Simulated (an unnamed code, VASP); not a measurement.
Ir: VASP beside the unnamed code

File INCAR:

```
  PREC = Accurate
  ENCUT = 520
  EDIFF = 1E-7
  ISMEAR = 0
  SIGMA = 0.15
  LREAL = False
  LASPH = True
  NELM = 60
  ALGO = Fast
  ISIF = 2
  LWAVE = False
  LCHARG = False
  GGA = PS
  NBANDS = 16
```

The input KPOINTS:

```
Automatic mesh
0
Gamma
  24 24 14
```

Contents of POSCAR:

```
Ir
1.0
    2.7190554922      0.0000000000      0.0000000000
   -1.3595277461      2.3547711306     -0.0588692783
    0.0000000000     -0.1101983262      4.4079330487
Ir
2
Direct
    0.6666666667      0.3333333333      0.7500000000
    0.3333333333      0.6666666667      0.2500000000
```

Input for the unnamed code:

```yaml
crystal:
  lattice:
    - [2.7190554922, 0.0, 0.0]
    - [-1.3595277461, 2.3547711306, -0.0588692783]
    - [0.0, -0.1101983262, 4.4079330487]
  atoms:
    - { symbol: Ir, position: [0.6666666667, 0.3333333333, 0.75] }
    - { symbol: Ir, position: [0.3333333333, 0.6666666667, 0.25] }
basis:
  ecutwfc: 420
kpoints:
  mp_grid: { grid: [24, 24, 14] }
hamiltonian:
  xc: pbesol
scf:
  occupations: { method: gaussian, width: 0.15 }
output:
  forces: true
  stress: true
  eigenvalues: true
```

Change from the starting cell: strain -0.0500 x Voigt [0, 0, 0, 1, 0, 0], atoms carried along.

Alike in both runs: task single point; functional PBEsol; k mesh 24 × 24 × 14; occupations gaussian, width 0.15 eV; no spin polarisation.

|  | VASP | unnamed code |
| --- | --- | --- |
| version | VASP 6.6.1 | unnamed code |
| potentials or method | VASP PAW PBE potentials, release 64 (Ir) | scalar-relativistic, plane waves, PAW |
| plane-wave cutoff (eV) | 520 | 420 |
| valence electrons in the cell | 18 | 34 |

|  | VASP | unnamed code | unnamed code less VASP |
| --- | --- | --- | --- |
| gap on the k mesh at the Fermi level (eV) | none | none | - |
| pressure (GPa) | 1.8 | 0.8 | -0.96 |
| traceless stress, the component that is largest in VASP (GPa) | 5.35 | 5.28 | -0.068 |
| rms of the force components (eV/Å) | 0.033 | 0.032 | -0.0004 |

VASP's potentials were made for PBE, not for PBEsol. Atom by atom the forces differ by 0.000 eV/Å (rms over components). A gap of «none» marks a metal or a gap that the smearing closes. VASP's potentials hold 18 valence electrons a cell and the unnamed code's 34, so a difference there can come from the potentials and not from the codes.

Spin-orbit coupling is off throughout.

Time and hardware:

- unnamed code: 38 s of wall time on 1 thread of an Intel Xeon Platinum 8488C (Sapphire Rapids), started by `dft run input.yaml --threads 1 --pin off --max-ram 2560MiB --backend cpu --events-out ev --progress --plain --runs-dir out`.

Each time is that of a single run on a shared host, so it is rough. A run may also have computed things that aren't shown. The unnamed code was a development build.
